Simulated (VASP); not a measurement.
Here is a VASP 6.6.1 calculation.

INCAR

```
SYSTEM = TaMnB4
  PREC = Accurate
  ENCUT = 500
  EDIFF = 1E-6
  ISMEAR = 0
  SIGMA = 0.2
  LREAL = .FALSE.
  LASPH = .TRUE.
  NELM = 200
  ALGO = Normal
  ISIF = 2
  LWAVE = .FALSE.
  LCHARG = .TRUE.
  ISPIN = 2
  MAGMOM = 0 2.35 0 0 0 0
  LORBIT = 11
  LMAXMIX = 4
  GGA = PE
  LELF = .TRUE.
  LVHAR = .TRUE.
  NBANDS = 31
  GGA_COMPAT = .FALSE.
```

Contents of KPOINTS:

```
regular mesh
0
G
  12 12 6
  0 0 0
```

File POSCAR:

```
TaMnB4
1.0
    3.0518270433      0.0000000000      0.0000000000
   -1.5259135217      2.6429597475      0.0000000000
    0.0000000000      0.0000000000      6.2816302184
Ta Mn B
1 1 4
Direct
    0.0000000000      0.0000000000      0.5000000000
    0.0000000000      0.0000000000      0.0000000000
    0.3333333333      0.6666666667      0.7658637647
    0.3333333333      0.6666666667      0.2341362353
    0.6666666667      0.3333333333      0.7658637647
    0.6666666667      0.3333333333      0.2341362353
```

Potentials or basis: VASP PAW PBE potentials, release 64 (Ta_pv, Mn_pv, B).

The run is started by

```sh
$ cat potpaw_PBE.64/Ta_pv/POTCAR potpaw_PBE.64/Mn_pv/POTCAR potpaw_PBE.64/B/POTCAR > POTCAR
$ mpirun -np 1 vasp_std > vasp.out
```

(1) What does it give for the net moment?

(2) Estimate the pressure.

(3) Predict the site moments.

(4) Predict the largest force.

## Answers

(1) 2.18 μB per cell.

(2) 0.4 GPa.

(3) Ta -0.04; Mn +2.23; B -0.00 μB.

(4) 0.011 eV/Å.

Caveat: a cell with one magnetic atom can't hold antiferromagnetic order, which such compounds often take.

Timing: the PBE single point behind this (6 atoms in its input) needed 4.5 min on one MPI rank of virtual AMD Turin. The host was shared with other jobs.
